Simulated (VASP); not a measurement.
# Ti3Se in VASP: notebook

Runs on Ti3Se. Level: PBE. Tasks: single point.

All numbers are computed with VASP 6.6.1; they aren't measurements. Logs are shortened: lines on timing, memory, paths and dates and some standing lists are left out, and cuts for length are marked.

## Step 1: The cell of the first run

The structure is hexagonal, space group P-6m2 (No. 187). Conventional cell: a = 3.197 Å, b = 3.197 Å, c = 7.943 Å, α = 90.00°, β = 90.00°, γ = 120.00°. Within 3.4 Å of Se (site symmetry -6m2) lie 6 Ti at 2.58 Å and 6 Se at 3.20 Å. Within 3.8 Å of Ti (site symmetry -6m2) lie 12 Ti at 2.85 to 3.20 Å. Ti (site symmetry 3m) has 3 Se at 2.58 Å and 9 Ti at 2.85 to 3.20 Å within 3.4 Å.

## Step 2: Single point, PBE

File INCAR:

```
SYSTEM = Ti3Se
ALGO = Normal
EDIFF = 1E-6
ENCUT = 500
GGA = PE
GGA_COMPAT = .False.
ISIF = 2
ISMEAR = -1
LASPH = .True.
LCHARG = .True.
LELF = .True.
LREAL = .False.
LVHAR = .True.
LWAVE = .False.
NBANDS = 29
NELM = 120
PREC = Accurate
SIGMA = 0.05
```

File KPOINTS:

```
k-points
0
Gamma
  9 9 4
  0 0 0
```

File POSCAR:

```
Ti3Se
1.0
    3.1974455988      0.0000000000      0.0000000000
   -1.5987227994      2.7690691158      0.0000000000
    0.0000000000      0.0000000000      7.9427450000
Se Ti
1 3
Direct
    0.0000000000      0.0000000000      0.0000000000
    0.6666666667      0.3333333333      0.5000000000
    0.3333333333      0.6666666667      0.7729020000
    0.3333333333      0.6666666667      0.2270980000
```

Potentials or basis: VASP PAW PBE potentials, release 64 (Se, Ti_sv).

The run is started by

```
cat potpaw_PBE.64/Se/POTCAR potpaw_PBE.64/Ti_sv/POTCAR > POTCAR
mpirun -np 1 vasp_std > vasp.out
```

OUTCAR:

```text
SYSTEM = Ti3Se
   EDIFF = 1E-6
   ENCUT = 500
   GGA = PE
   ISIF = 2
   ISMEAR = -1
   LASPH = .True.
   LREAL = .False.
   NELM = 120
   PREC = Accurate

 ion  position               nearest neighbor table
   1  0.000  0.000  0.000-   3 2.58   4 2.58   3 2.58   4 2.58   3 2.58   4 2.58
   2  0.667  0.333  0.500-   3 2.85   4 2.85   3 2.85   4 2.85   3 2.85   4 2.85
   3  0.333  0.667  0.773-   1 2.58   1 2.58   1 2.58   2 2.85   2 2.85   2 2.85
   4  0.333  0.667  0.227-   1 2.58   1 2.58   1 2.58   2 2.85   2 2.85   2 2.85

  LATTYP: Found a hexagonal cell.
 ALAT       =     3.1974455988
 C/A-ratio  =     2.4840907389

  Lattice vectors:

 A1 = (   3.1974455988,   0.0000000000,   0.0000000000)
 A2 = (  -1.5987227994,   2.7690691158,   0.0000000000)
 A3 = (   0.0000000000,   0.0000000000,   7.9427450000)

Analysis of symmetry for initial positions (statically):
=====================================================================
 Subroutine PRICEL returns:
 Original cell was already a primitive cell.

 Routine SETGRP: Setting up the symmetry group for a
 hexagonal supercell.

 Subroutine GETGRP returns: Found 12 space group operations
 (whereof 12 operations were pure point group operations)
 out of a pool of 24 trial point group operations.

The static configuration has the point symmetry D_3h.

Analysis of symmetry for dynamics (positions and initial velocities):
=====================================================================
 Subroutine PRICEL returns:
 Original cell was already a primitive cell.

 Routine SETGRP: Setting up the symmetry group for a
 hexagonal supercell.

 Subroutine GETGRP returns: Found 12 space group operations
 (whereof 12 operations were pure point group operations)
 out of a pool of 24 trial point group operations.

The dynamic configuration has the point symmetry D_3h.

 Subroutine INISYM returns: Found 12 space group operations
 (whereof 12 operations are pure point group operations),
 and found     1 'primitive' translations

----------------------------------------------------------------------------------------

                                     Primitive cell

  volume of cell :      70.3247

  direct lattice vectors                    reciprocal lattice vectors
     3.197445599  0.000000000  0.000000000     0.312749653  0.180566096  0.000000000
    -1.598722799  2.769069116  0.000000000     0.000000000  0.361132192  0.000000000
     0.000000000  0.000000000  7.942745000     0.000000000  0.000000000  0.125901058

  length of vectors
     3.197445599  3.197445599  7.942745000     0.361132192  0.361132192  0.125901058

  position of ions in fractional coordinates (direct lattice)
     0.000000000  0.000000000  0.000000000
     0.666666667  0.333333333  0.500000000
     0.333333333  0.666666667  0.772902000
     0.333333333  0.666666667  0.227098000

  ion indices of the primitive-cell ions
   primitive index   ion index
                 1           1
                 2           2
                 3           3
                 4           4

----------------------------------------------------------------------------------------

 KPOINTS: k-points

Automatic generation of k-mesh.
 Grid dimensions read from file:
 generate k-points for:    9    9    4

 Generating k-lattice:

  Cartesian coordinates                     Fractional coordinates (reciprocal lattice)
     0.034749961  0.020062900  0.000000000     0.111111111 -0.000000000  0.000000000
     0.000000000  0.040125799  0.000000000     0.000000000  0.111111111  0.000000000
     0.000000000  0.000000000  0.031475265     0.000000000  0.000000000  0.250000000

  Length of vectors
     0.040125799  0.040125799  0.031475265

  Shift w.r.t. Gamma in fractional coordinates (k-lattice)
     0.000000000  0.000000000  0.000000000

 Subroutine IBZKPT returns following result:
 ===========================================

 Found     36 irreducible k-points:

 Following reciprocal coordinates:
            Coordinates               Weight
  0.000000  0.000000  0.000000      1.000000
  0.111111  0.000000  0.000000      6.000000
  0.222222  0.000000  0.000000      6.000000
  0.333333  0.000000  0.000000      6.000000
  0.444444  0.000000  0.000000      6.000000
  0.111111  0.111111  0.000000      6.000000
[... 16 lines left out ...]
  0.333333  0.222222  0.250000     24.000000
  0.333333  0.333333  0.250000      4.000000
 [... further k-points ...]
   k-points           NKPTS =     36   k-points in BZ     NKDIM =     36   number of bands    NBANDS=     29
   number of dos      NEDOS =    301   number of ions     NIONS =      4
   total plane-waves  NPLWV =  34560
   dimension x,y,z NGX =    24 NGY =   24 NGZ =   60
   dimension x,y,z NGXF=    48 NGYF=   48 NGZF=  120
   ions per type =               1   3
   NGX,Y,Z   is equivalent  to a cutoff of  12.48, 12.48, 12.56 a.u.
   NGXF,Y,Z  is equivalent  to a cutoff of  24.96, 24.96, 25.12 a.u.
 SYSTEM =  Ti3Se
   PREC   = accura    normal or accurate (medium, high low for compatibility)
   ISTART =      0    job   : 0-new  1-cont  2-samecut
   ICHARG =      2    charge: 1-file 2-atom 10-const
   ISPIN  =      1    spin polarized calculation?
   LNONCOLLINEAR =      F non collinear calculations
   LSORBIT =      F    spin-orbit coupling
   LASPH  =      T    aspherical Exc in radial PAW
   ENCUT  =  500.0 eV  36.75 Ry    6.06 a.u.   5.83  5.83 14.48*2*pi/ulx,y,z
   NELM   =    120;   NELMIN=  2; NELMDL= -5     # of ELM steps
   EDIFF  = 0.1E-05   stopping-criterion for ELM
   LREAL  =      F    real-space projection
   EDIFFG = 0.1E-04   stopping-criterion for IOM
   NSW    =      0    number of steps for IOM
   IBRION =     -1    ionic relax: 0-MD 1-quasi-New 2-CG
   NFREE  =      0    steps in history (QN), initial steepest desc. (CG)
   ISIF   =      2    stress and relaxation
   ISYM   =      2    0-nonsym 1-usesym 2-fastsym
   POTIM  = 0.5000    time-step for ionic-motion
   TEBEG  =    0.0;   TEEND  =   0.0 temperature during run
   PSTRESS=    0.0 pullay stress
   NELECT =      42.0000    total number of electrons
   NUPDOWN=      -1.0000    fix difference up-down
   EMIN   =  10.00;   EMAX   =-10.00  energy-range for DOS
   EFERMI =   0.00;   METHOD = LEGACY
   ISMEAR =    -1;   SIGMA  =   0.05  broadening in eV -4-tet -1-fermi 0-gaus
   EFERMI_NEDOS =   21; number of points for ismear=-14 and -15
   IALGO  =     38    algorithm
   IMIX   =      4    mixing-type and parameters
     AMIX     =   0.40;   BMIX     =  1.00
     AMIX_MAG =   1.60;   BMIX_MAG =  1.00
  volume/ion in A,a.u.               =      17.58       118.64
  Fermi-wavevector in a.u.,A,eV,Ry     =   1.378654  2.605279 25.860428  1.900688
  Thomas-Fermi vector in A             =   2.503696
   LORBIT       =      0    0 simple, 1 ext, 2 COOP (PROOUT), +10 PAW based schemes
   GGA     = PE    functional components
   LHFCALC =     F    Hartree Fock is set to
   AEXX    =    0.0000 exact exchange contribution
   IVDW    =     0    specifies the selected vdW correction
   LEPSILON=     F    determine dielectric tensor
   LRPA    =     F    only Hartree local field effects (RPA)
 non-spin polarized calculation
  energy-cutoff  :      500.00
  volume of cell :       70.32
 maximum number of plane-waves:      1811
 NGX is ok and might be reduce to    24

 number of electron      42.0000000 magnetization

 Free energy of the ion-electron system (eV)
  ---------------------------------------------------
  ext. energy  EPLUGINS =         0.00000000
  ---------------------------------------------------
  free energy    TOTEN  =       -28.88368548 eV

  energy without entropy =      -28.85906768  energy(sigma->0) =      -28.87137658

 E-fermi :   8.0720     XC(G=0): -11.3497

 val. band max:        8.0713762315   @ k =   0.3333   0.3333   0.2500
 cond. band min:       8.1228883136   @ k =   0.1111   0.0000   0.2500
 fundamental gap:      0.0515120821
 Fermi energy:         8.0719953965

 k-point     1 :       0.0000    0.0000    0.0000
  band No.  band energies     occupation
      1     -48.9847      2.00000
      2     -48.9652      2.00000
      3     -48.8090      2.00000
      4     -25.4601      2.00000
      5     -25.3687      2.00000
      6     -25.0893      2.00000
[... 21 lines left out ...]
     28       9.7299      0.00000
     29       9.7299      0.00000

 k-point     2 :       0.1111    0.0000    0.0000
  band No.  band energies     occupation
      1     -48.9800      2.00000
      2     -48.9622      2.00000
      3     -48.8077      2.00000
      4     -25.4475      2.00000
      5     -25.3715      2.00000
      6     -25.1119      2.00000
[... 21 lines left out ...]
     28       9.6515      0.00000
     29       9.7205      0.00000

 k-point     3 :       0.2222    0.0000    0.0000
  band No.  band energies     occupation
      1     -48.9680      2.00000
      2     -48.9545      2.00000
      3     -48.8048      2.00000
      4     -25.4151      2.00000
      5     -25.3818      2.00000
      6     -25.1853      2.00000
[... 21 lines left out ...]
     28       9.7841      0.00000
     29       9.8834      0.00000

 k-point     4 :       0.3333    0.0000    0.0000
  band No.  band energies     occupation
      1     -48.9540      2.00000
      2     -48.9458      2.00000
      3     -48.8019      2.00000
      4     -25.4001      2.00000
      5     -25.3808      2.00000
      6     -25.2595      2.00000
[... 597 lines left out ...]
     28      10.5559      0.00000
     29      10.7514      0.00000

 k-point    23 :       0.3333    0.2222    0.2500
  band No.  band energies     occupation
      1     -48.9400      2.00000
      2     -48.9380      2.00000
      3     -48.7994      2.00000
      4     -25.3973      2.00000
      5     -25.3430      2.00000
      6     -25.2932      2.00000
[... 21 lines left out ...]
     28      10.7145      0.00000
     29      10.7769      0.00000

 k-point    24 :       0.3333    0.3333    0.2500
  band No.  band energies     occupation
      1     -48.9378      2.00000
      2     -48.9361      2.00000
      3     -48.7990      2.00000
      4     -25.3946      2.00000
      5     -25.3131      2.00000
      6     -25.3012      2.00000
[... 21 lines left out ...]
     28      10.6171      0.00000
     29      10.8248      0.00000

 [... further k-points ...]

------------------------ aborting loop because EDIFF is reached ----------------------------------------

  FORCE on cell =-STRESS in cart. coord.  units (eV):
  Direction    XX          YY          ZZ          XY          YZ          ZX
  --------------------------------------------------------------------------------------
  -------------------------------------------------------------------------------------
  Total        0.0340078      0.0340078      0.1532861      0.0000000     -0.0000000      0.0000000
  in kB        0.7747857      0.7747857      3.4922543      0.0000000     -0.0000000      0.0000000
  external PRESSURE =       1.6806086 kB  Pullay stress =       0.0000000 kB

 VOLUME and BASIS-vectors are now :
 -----------------------------------------------------------------------------
  energy-cutoff  :      500.00
  volume of cell :       70.32
      direct lattice vectors                 reciprocal lattice vectors
     3.197445599  0.000000000  0.000000000     0.312749653  0.180566096  0.000000000
    -1.598722799  2.769069116  0.000000000     0.000000000  0.361132192  0.000000000
     0.000000000  0.000000000  7.942745000     0.000000000  0.000000000  0.125901058

 POSITION                                       TOTAL-FORCE (eV/Angst)
 -----------------------------------------------------------------------------------
      0.00000      0.00000      0.00000        -0.000000      0.000000      0.000000
      1.59872      0.92302      3.97137        -0.000000      0.000000      0.000000
     -0.00000      1.84605      6.13896         0.000000     -0.000000     -0.040247
     -0.00000      1.84605      1.80378         0.000000      0.000000      0.040247
 -----------------------------------------------------------------------------------
    total drift:                                0.000000     -0.000000     -0.000000

  FREE ENERGIE OF THE ION-ELECTRON SYSTEM (eV)
  ---------------------------------------------------
  free  energy   TOTEN  =       -28.8836854807 eV

  energy  without entropy=      -28.8590676845  energy(sigma->0) =      -28.87137658
```

Wall time 1.7 min (1 thread of Intel Xeon 8481C, shared host); peak memory 0.21 GiB.

Results:

* Free energy: -28.8837 eV
* Pressure: 0.2 GPa
* Largest force: 0.040 eV/Å
* Band gap on the k mesh: zero (bands 21 and 22 overlap by 0.68 eV)

Forces on the atoms (eV/Å):
```
Se   0.000  0.000  0.000
Ti   0.000  0.000  0.000
Ti   0.000  0.000 -0.040
Ti   0.000  0.000  0.040
```

## Step 3: Single point, PBE

File INCAR:

```
SYSTEM = Ti3Se
  ALGO = Normal
  EDIFF = 1E-6
  ENCUT = 500
  GGA = PE
  GGA_COMPAT = .False.
  ISIF = 2
  ISMEAR = -1
  LASPH = .True.
  LCHARG = .False.
  LREAL = .False.
  LWAVE = .False.
  NBANDS = 29
  NELM = 120
  PREC = Accurate
  SIGMA = 0.05
```

KPOINTS is that of step 2.

POSCAR: that of step 2 with these lines changed.

```diff
@@ -9,3 +9,3 @@
     0.0000000000      0.0000000000      0.0000000000
-    0.6666666667      0.3333333333      0.5000000000
+    0.6666666667      0.3333333333      0.5012590106
     0.3333333333      0.6666666667      0.7729020000
```

Potentials or basis: VASP PAW PBE potentials, release 64 (Se, Ti_sv).

The run is started by

```
cat potpaw_PBE.64/Se/POTCAR potpaw_PBE.64/Ti_sv/POTCAR > POTCAR
mpirun -np 1 vasp_std > vasp.out
```

It took 2.2 min on 1 thread of Intel Xeon 8481C, shared host; peak memory 0.22 GiB.

The run converged. Its results:

```
Free energy            : -28.8832 eV
Pressure               : 0.2 GPa
Largest force          : 0.092 eV/Å
Band gap on the k mesh : zero (bands 21 and 22 overlap by 0.68 eV)
```

Forces in eV/Å, atoms in the order of the input:
```
Se   0.000  0.000  0.010
Ti   0.000  0.000 -0.092
Ti   0.000  0.000  0.001
Ti   0.000  0.000  0.081
```

Stress tensor (GPa, compression positive):
```
0.06 0.00 0.00
0.00 0.06 0.00
0.00 0.00 0.34
```

Levels at points of the mesh, in eV from the Fermi level:
```csv
k point,band 19,band 20,band 21,band 22,band 23,band 24
"(0.00, 0.00, 0.00)",-0.18,0.14,0.14,0.29,0.29,0.90
"(0.00, 0.00, 0.50)",-0.65,0.38,0.38,0.56,0.59,0.59
```

## Step 4: Single point, PBE

File INCAR:

```
SYSTEM = Ti3Se
ALGO     = Normal         ! electronic algorithm
EDIFF    = 1E-6           ! SCF threshold, eV
ENCUT    = 500            ! plane-wave cutoff, eV
GGA      = PE             ! functional
GGA_COMPAT= .FALSE.      
ISIF     = 2              ! what is computed and relaxed
ISMEAR   = -1             ! smearing method
LASPH    = .TRUE.         ! aspherical terms in the spheres
LCHARG   = .FALSE.        ! write CHGCAR
LREAL    = .FALSE.        ! projectors in reciprocal space
LWAVE    = .FALSE.        ! write WAVECAR
NBANDS   = 29             ! bands
NELM     = 120            ! most SCF steps
PREC     = Accurate       ! precision mode
SIGMA    = 0.05           ! smearing width, eV
```

File KPOINTS:

```
k-points
0
G
  9 9 4
  0 0 0
```

POSCAR: that of step 3 with these lines changed.

```diff
@@ -9,3 +9,3 @@
     0.0000000000      0.0000000000      0.0000000000
-    0.6666666667      0.3333333333      0.5012590106
+    0.6666666667      0.3333333333      0.4987409894
     0.3333333333      0.6666666667      0.7729020000
```

The run is started by

```
cat potpaw_PBE.64/Se/POTCAR potpaw_PBE.64/Ti_sv/POTCAR > POTCAR
mpirun -np 1 vasp_std > vasp.out
```

It took 1.7 min on 1 thread of Intel Xeon 8481C, shared host; peak memory 0.22 GiB.

Results (log left out):

* Free energy: -28.8832 eV
* Pressure: 0.2 GPa
* Largest force: 0.092 eV/Å
* Band gap on the k mesh: zero (bands 21 and 22 overlap by 0.68 eV)

Forces on the atoms (eV/Å):
```
Se   0.000  0.000 -0.010
Ti   0.000  0.000  0.092
Ti   0.000  0.000 -0.081
Ti   0.000  0.000 -0.001
```

Stress tensor (GPa, compression positive):
```
0.06 0.00 0.00
0.00 0.06 0.00
0.00 0.00 0.33
```

Levels at points of the mesh, in eV from the Fermi level:
```csv
k point,band 17,band 18,band 19,band 20,band 21,band 22,band 23,band 24,band 25,band 26
"(0.00, 0.00, 0.00)",-1.34,-1.34,-0.18,0.14,0.14,0.29,0.29,0.90,1.06,1.39
"(0.00, 0.00, 0.50)",-1.42,-1.42,-0.65,0.38,0.38,0.56,0.59,0.59,1.00,1.00
```

## Step 5: The runs side by side

```tsv
cell	gap on the mesh (eV)	pressure (GPa)	largest force (eV/Å)
as given, atomic positions A	none	0.2	0.04
as given, atomic positions B	none	0.2	0.09
as given, atomic positions C	none	0.2	0.09
```

Alike in all rows: task single point; level PBE; potentials or basis VASP PAW PBE potentials, release 64 (Se, Ti_sv); no spin polarisation; k mesh 9 × 9 × 4; cutoff (eV) 500; smearing fermi-dirac 0.05 eV.

Absolute energies hang on the potentials; compare differences alone.

The gap in the log of VASP goes by the Fermi energy; the results here count the filled bands.